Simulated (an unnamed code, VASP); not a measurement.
## Si2W in VASP and in the unnamed code

```
Si W
1.0
    -1.60125    1.60125    3.90787
     1.60125   -1.60125    3.90787
     1.60125    1.60125   -3.90787
Si W
2 1
Direct
  0.33450 0.33450 0.00000
  0.66550 0.66550 0.00000
  0.00000 0.00000 0.00000
```

Alike in both runs: task single point; functional PBEsol; k mesh 20 × 20 × 20; occupations gaussian, width 0.15 eV; no spin polarisation.

|  | VASP | unnamed code |
| --- | --- | --- |
| version | VASP 6.6.1 | unnamed code |
| potentials or method | VASP PAW PBE potentials, release 64 (Si, W_sv) | scalar-relativistic, plane waves, PAW |
| plane-wave cutoff (eV) | 520 | 420 |
| valence electrons in the cell | 22 | 22 |

```tsv
	VASP	unnamed code	unnamed code less VASP
gap on the k mesh at the Fermi level (eV)	none	none	-
pressure (GPa)	0.3	0.0	-0.32
```

VASP's potentials were made for PBE, not for PBEsol. A gap of «none» marks a metal or a gap that the smearing closes. The functional is the same, so the differences come from potentials, cutoffs and numerics.

Spin-orbit coupling is off throughout.

How long it took:

- unnamed code: 31 s of wall time on 1 thread of an Arm Neoverse V1, started by `dft run input.yaml --threads 1 --pin off --max-ram 2560MiB --backend cpu --events-out ev --progress --plain --runs-dir out`.

Each time is that of a single run on a host shared with other jobs, which can slow it. A time includes anything else that the run computed. The unnamed code was a development build.
